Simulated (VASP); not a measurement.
# KCl (Fm-3m) in VASP: vibrations by perturbation theory with PBE

Aim: the vibrations by perturbation theory of KCl with PBE.

All numbers are computed with VASP 6.6.1; they aren't measurements. Logs are shortened: lines on timing, memory, paths and dates and some standing lists are left out, and cuts for length are marked.

**1. The cell of the first run**

The structure is cubic, space group Fm-3m (No. 225). Conventional cell: a = 6.382 Å, b = 6.382 Å, c = 6.382 Å, α = 90.00°, β = 90.00°, γ = 90.00°. K (site symmetry m-3m) has 6 Cl at 3.19 Å within 4.2 Å. Cl (site symmetry m-3m) has 6 K at 3.19 Å within 4.2 Å.

**2. Vibrations by perturbation theory, PBE**

INCAR

```
PREC = Accurate
ENCUT = 500
EDIFF = 1E-8
ISMEAR = 0
SIGMA = 0.01
LREAL = F
LASPH = T
NELM = 120
ALGO = Normal
ISIF = 2
LWAVE = F
LCHARG = T
GGA = PE
NBANDS = 15
IBRION = 8
NSW = 1
LEPSILON = T
GGA_COMPAT = F
```

KPOINTS

```
Automatic mesh
0
Gamma
  6 6 6
```

POSCAR

```
KCl
1.0
    0.0000000000      3.1908128661      3.1908128661
    3.1908128661      0.0000000000      3.1908128661
    3.1908128661      3.1908128661      0.0000000000
K Cl
1 1
Direct
    0.0000000000      0.0000000000      0.0000000000
    0.5000000000      0.5000000000      0.5000000000
```

Potentials or basis: VASP PAW PBE potentials, release 64 (K_sv, Cl).

Command:

```console
$ cat potpaw_PBE.64/K_sv/POTCAR potpaw_PBE.64/Cl/POTCAR > POTCAR
$ mpirun -np 1 vasp_std > vasp.out
```

OUTCAR:

```text
PREC = Accurate
   ENCUT = 500
   EDIFF = 1E-8
   ISMEAR = 0
   LREAL = F
   LASPH = T
   NELM = 120
   ISIF = 2
   GGA = PE
   IBRION = 8
   NSW = 1
   LEPSILON = T

 ion  position               nearest neighbor table
   1  0.000  0.000  0.000-   2 3.19   2 3.19   2 3.19   2 3.19   2 3.19   2 3.19
   2  0.500  0.500  0.500-   1 3.19   1 3.19   1 3.19   1 3.19   1 3.19   1 3.19

  LATTYP: Found a face centered cubic cell.
 ALAT       =     6.3816257322

  Lattice vectors:

 A1 = (   0.0000000000,   3.1908128661,   3.1908128661)
 A2 = (   3.1908128661,   0.0000000000,   3.1908128661)
 A3 = (   3.1908128661,   3.1908128661,   0.0000000000)

Analysis of symmetry for initial positions (statically):
=====================================================================
 Subroutine PRICEL returns:
 Original cell was already a primitive cell.

 Routine SETGRP: Setting up the symmetry group for a
 face centered cubic supercell.

 Subroutine GETGRP returns: Found 48 space group operations
 (whereof 48 operations were pure point group operations)
 out of a pool of 48 trial point group operations.

The static configuration has the point symmetry O_h .

Analysis of symmetry for dynamics (positions and initial velocities):
=====================================================================
 Subroutine PRICEL returns:
 Original cell was already a primitive cell.

 Routine SETGRP: Setting up the symmetry group for a
 face centered cubic supercell.

 Subroutine GETGRP returns: Found 48 space group operations
 (whereof 48 operations were pure point group operations)
 out of a pool of 48 trial point group operations.

The dynamic configuration has the point symmetry O_h .

 Subroutine INISYM returns: Found 48 space group operations
 (whereof 48 operations are pure point group operations),
 and found     1 'primitive' translations

----------------------------------------------------------------------------------------

[... 509 lines left out ...]

 MACROSCOPIC STATIC DIELECTRIC TENSOR (including local field effects in DFT)
 ------------------------------------------------------
           2.284515    -0.000000     0.000000
           0.000000     2.284515    -0.000000
          -0.000000     0.000000     2.284515
 ------------------------------------------------------

 PIEZOELECTRIC TENSOR (including local field effects)  for field in x, y, z        (e  Angst)
          XX          YY          ZZ          XY          YZ          ZX
  --------------------------------------------------------------------------------
  x     0.00000     0.00000     0.00000     0.00000     0.00000     0.00000
  y     0.00000     0.00000     0.00000     0.00000     0.00000     0.00000
  z     0.00000     0.00000     0.00000     0.00000     0.00000     0.00000

 PIEZOELECTRIC TENSOR (including local field effects)  for field in x, y, z        (C/m^2)
          XX          YY          ZZ          XY          YZ          ZX
  --------------------------------------------------------------------------------
  x     0.00000     0.00000     0.00000     0.00000     0.00000     0.00000
  y     0.00000     0.00000     0.00000     0.00000     0.00000     0.00000
  z     0.00000     0.00000     0.00000     0.00000     0.00000     0.00000

 BORN EFFECTIVE CHARGES (including local field effects) (in |e|, cummulative output)
 ---------------------------------------------------------------------------------
 ion    1
    1     1.13009    -0.00000    -0.00000
    2     0.00000     1.13009    -0.00000
    3    -0.00000     0.00000     1.13009
 ion    2
    1    -1.13009     0.00000     0.00000
    2    -0.00000    -1.13009     0.00000
    3     0.00000    -0.00000    -1.13009

 INTERNAL STRAIN TENSOR FOR ION    2 for displacements in x,y,z  (eV/Angst):
          X           Y           Z          XY          YZ          ZX
  --------------------------------------------------------------------------------
  x     0.00000     0.00000     0.00000     0.00000     0.00000     0.00000
  y     0.00000     0.00000     0.00000     0.00000     0.00000     0.00000
  z     0.00000     0.00000     0.00000     0.00000     0.00000     0.00000

 SECOND DERIVATIVES (NOT SYMMETRIZED)
 ------------------------------------
               1X          1Y          1Z          2X          2Y          2Z
  1X    -1.095215    0.000000    0.000000    1.095215    0.000000    0.000000
  1Y     0.000000   -1.095215    0.000000    0.000000    1.095215    0.000000
  1Z     0.000000    0.000000   -1.095215    0.000000    0.000000    1.095215
  2X     1.087134    0.000000    0.000000   -1.087134    0.000000    0.000000
  2Y     0.000000    1.087134    0.000000    0.000000   -1.087134    0.000000
  2Z     0.000000    0.000000    1.087134    0.000000    0.000000   -1.087134

 Eigenvectors and eigenvalues of the dynamical matrix
 ----------------------------------------------------

   1 f  =    3.786886 THz    23.793706 2PiTHz  126.316920 cm-1    15.661295 meV
             X         Y         Z           dx          dy          dz
      0.000000  0.000000  0.000000    -0.690942    0.000000   -0.000000
      3.190813  3.190813  3.190813     0.722910   -0.000000    0.000000
[... 21 lines left out ...]
   6 f/i=    0.007004 THz     0.044007 2PiTHz    0.233627 cm-1     0.028966 meV
             X         Y         Z           dx          dy          dz
      0.000000  0.000000  0.000000    -0.007266   -0.251290   -0.677790
      3.190813  3.190813  3.190813    -0.006945   -0.240178   -0.647818

--------------------------------------------------------------------------------------------------------

 MACROSCOPIC STATIC DIELECTRIC TENSOR IONIC CONTRIBUTION
 ------------------------------------------------------
           3.259563    -0.000000    -0.000000
          -0.000000     3.259563    -0.000000
          -0.000000    -0.000000     3.259563
 ------------------------------------------------------

 ELASTIC MODULI CONTR FROM IONIC RELAXATION (kBar)
 Direction    XX          YY          ZZ          XY          YZ          ZX
 --------------------------------------------------------------------------------
 XX           0.0000      0.0000      0.0000      0.0000      0.0000      0.0000
 YY           0.0000      0.0000      0.0000      0.0000      0.0000      0.0000
 ZZ           0.0000      0.0000      0.0000      0.0000      0.0000      0.0000
 XY           0.0000      0.0000      0.0000      0.0000      0.0000      0.0000
 YZ           0.0000      0.0000      0.0000      0.0000      0.0000      0.0000
 ZX           0.0000      0.0000      0.0000      0.0000      0.0000      0.0000
 --------------------------------------------------------------------------------

 PIEZOELECTRIC TENSOR IONIC CONTR  for field in x, y, z        (C/m^2)
          XX          YY          ZZ          XY          YZ          ZX
  --------------------------------------------------------------------------------
  x     0.00000     0.00000     0.00000     0.00000     0.00000     0.00000
  y     0.00000     0.00000     0.00000     0.00000     0.00000     0.00000
  z     0.00000     0.00000     0.00000     0.00000     0.00000     0.00000
```

OSZICAR:

```text
N       E                     dE             d eps       ncg     rms          rms(c)
DAV:   1     0.979592113792E+02    0.97959E+02   -0.69717E+03   480   0.920E+02
DAV:   2    -0.943954317860E+00   -0.98903E+02   -0.91358E+02   634   0.231E+02
DAV:   3    -0.689608671739E+01   -0.59521E+01   -0.59281E+01   641   0.505E+01
DAV:   4    -0.711238198344E+01   -0.21630E+00   -0.21625E+00   784   0.902E+00
[... 230 lines left out ...]
RMM:  11    -0.199497586091E+00    0.10400E-07   -0.26067E-06  2010   0.112E-04    0.121E-05
RMM:  12    -0.199497564665E+00    0.21426E-07    0.15192E-07  2097   0.508E-05    0.113E-05
RMM:  13    -0.199497583400E+00   -0.18735E-07   -0.22327E-07  2005   0.247E-05    0.317E-06
RMM:  14    -0.199497543117E+00    0.40283E-07    0.18072E-07  1941   0.124E-05    0.299E-06
RMM:  15    -0.199497533166E+00    0.99517E-08   -0.76808E-08  1943   0.628E-06    0.363E-06
 Linear response finished
```

Wall time 7.4 min (1 thread of Intel Xeon 8481C, shared host); peak memory 0.28 GiB.

What came out:

- Electronic dielectric tensor (diagonal): 2.28
- Born charges (mean of the diagonal): K +1.13; Cl -1.13 e
- Highest phonon frequency at Γ, LO-TO splitting left out: 126 cm⁻¹

Phonon frequencies in cm⁻¹ (negative: imaginary):
| q point | frequencies |
| --- | --- |
| (0.000, 0.000, 0.000) | 0 0 0 126 126 126 |

Electronic dielectric tensor:
```
2.28 0.00 0.00
0.00 2.28 0.00
0.00 0.00 2.28
```

Born effective charge tensors (e):
atom 1, K
```
1.13 0.00 0.00
0.00 1.13 0.00
0.00 0.00 1.13
```
atom 2, Cl
```
-1.13  0.00  0.00
 0.00 -1.13  0.00
 0.00  0.00 -1.13
```
